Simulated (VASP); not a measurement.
Wanted: the native input for a VASP 6.6.1 run.

```yaml
Task: relaxation of cell and atoms
Functional: PBE
Potentials_or_basis: VASP PAW PBE potentials, release 64 (Ge_d, W_sv)
Cutoff: 600 eV
k_mesh: 4 × 4 × 4
Occupations: gaussian, width 0.1 eV
Spin: no spin polarisation
Dipole_correction: no
Further_INCAR_settings: ALGO = Normal; EDIFF = 1e-06; IBRION = 2; EDIFFG = -0.04; NSW = 90; ISIF = 3
```

The structure of Ge4W lies in POSCAR:

```
Ge4W
1.0
   -2.8477344400      2.8477344400      2.8477344400
    2.8477344400     -2.8477344400      2.8477344400
    2.8477344400      2.8477344400     -2.8477344400
Ge W
4 1
Direct
    0.0000000000      0.0000000000      0.5000000000
    0.0000000000      0.5000000000      0.0000000000
    0.5000000000      0.0000000000      0.0000000000
    0.5000000000      0.5000000000      0.5000000000
    0.0000000000      0.0000000000      0.0000000000
```

The cell was generated, and may not be a known phase.

These files were run (other wordings do the same):

INCAR

```
SYSTEM = Ge4W
PREC = Accurate ; ENCUT = 600
EDIFF = 1E-6 ; ISMEAR = 0
SIGMA = 0.1 ; LREAL = .False.
LASPH = .True. ; NELM = 80
ALGO = Normal ; ISIF = 3
LWAVE = .False. ; LCHARG = .False.
GGA = PE ; IBRION = 2
NSW = 90 ; EDIFFG = -0.04
```

KPOINTS

```
regular mesh
0
Gamma
  4 4 4
  0 0 0
```

Potentials or basis: VASP PAW PBE potentials, release 64 (Ge_d, W_sv).

Command:

```console
$ cat potpaw_PBE.64/Ge_d/POTCAR potpaw_PBE.64/W_sv/POTCAR > POTCAR
$ mpirun -np 1 vasp_std > vasp.out
```

It gave:

```json
{
  "Relaxed volume": "20.85 Å³/atom",
  "Relaxed cell": "a = 5.135 Å, b = 5.135 Å, c = 5.135 Å, α = 109.47°, β = 109.47°, γ = 109.47°",
  "Space group after relaxing (to 0.1 Å)": "Im-3m (No. 229)",
  "Energy gained by relaxing": "94.4 meV/atom",
  "Ionic steps": "3",
  "Pressure after relaxing": "-0.2 GPa",
  "Band gap on the k mesh": "zero (bands 35 and 36 overlap by 2.61 eV)"
}
```

Caveat: the k points lie up to 0.37 Å⁻¹ apart in the final cell, too coarse for converged energies and pressures of a metal; spin-orbit coupling is left out, which moves the levels of the heavy elements.

It took 100 s on 1 thread of Oxide Virtual Turin-like Processor, with other jobs on the host, peak memory 0.22 GiB.
